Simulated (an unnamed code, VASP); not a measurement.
GaNi: VASP beside the unnamed code

File INCAR:

```
  ALGO = Normal
  EDIFF = 1E-6
  ENCUT = 520
  GGA = CA
  ISIF = 2
  ISMEAR = -1
  ISPIN = 2
  LASPH = True
  LCHARG = True
  LELF = True
  LMAXMIX = 4
  LORBIT = 11
  LREAL = False
  LVHAR = True
  LWAVE = False
  MAGMOM = 0 1
  NBANDS = 22
  NELM = 150
  PREC = Accurate
  SIGMA = 0.1
```

KPOINTS

```
k-points
0
Gamma
  7 7 7
```

File POSCAR:

```
GaNi
1.0
    2.8860000000      0.0000000000      0.0000000000
    0.0000000000      2.8860000000      0.0000000000
    0.0000000000      0.0000000000      2.8860000000
Ga Ni
1 1
Direct
    0.0022700000      0.0184874983      0.9998300000
    0.5244300000      0.5079000000      0.5006100000
```

Input for the unnamed code:

```yaml
crystal:
  lattice:
    - [2.886, 0.0, 0.0]
    - [0.0, 2.886, 0.0]
    - [0.0, 0.0, 2.886]
  atoms:
    - { symbol: Ga, position: [0.00227, 0.018487498267498265, 0.99983] }
    - { symbol: Ni, position: [0.52443, 0.5079, 0.50061], spin: 1.0 }
basis:
  ecutwfc: 540.0
  xc_grid: 2
kpoints:
  mp_grid:
    grid: [7, 7, 7]
hamiltonian:
  xc: lda
magnetization:
  spin_polarized: true
scf:
  convergence:
    dr2_threshold: 1.0e-09
  occupations:
    method: fermi_dirac
    width: 0.1
output:
  forces: true
  stress: true
```

Alike in both runs: task single point; functional LDA; k mesh 7 × 7 × 7; occupations fermi-dirac, width 0.1 eV; collinear spin.

```csv
,VASP,unnamed code
version,VASP 6.6.1,unnamed code
potentials or method,"VASP PAW LDA potentials, release 64 (Ga_d, Ni), cutoff 520 eV","plane waves, PAW"
valence electrons in the cell,23,31
```

|  | VASP | unnamed code | unnamed code less VASP |
| --- | --- | --- | --- |
| pressure (GPa) | -7.3 | -7.7 | -0.44 |
| traceless stress, the component that is largest in VASP (GPa) | -0.31 | -0.31 | +0.003 |
| rms of the force components (eV/Å) | 0.182 | 0.177 | -0.0043 |
| net moment per atom (μB) | 0.00 | 0.00 | 0.000 |

LDA's correlation is that of Perdew and Zunger in VASP and of Perdew and Wang (1992) in the unnamed code. Atom by atom the forces differ by 0.004 eV/Å (rms over components). VASP's potentials hold 23 valence electrons a cell and the unnamed code's 31, so a difference there can come from the potentials and not from the codes. The unnamed code's warnings: seeded moment not kept, stress scf threshold loose.

Time and hardware:

- unnamed code: 37 s of wall time on 1 thread of an Arm Neoverse V1.

Each run was timed once on a host shared with other jobs, which can slow it. A time includes anything else that the run computed. The unnamed code was a development build. These times show the scale of the cost.
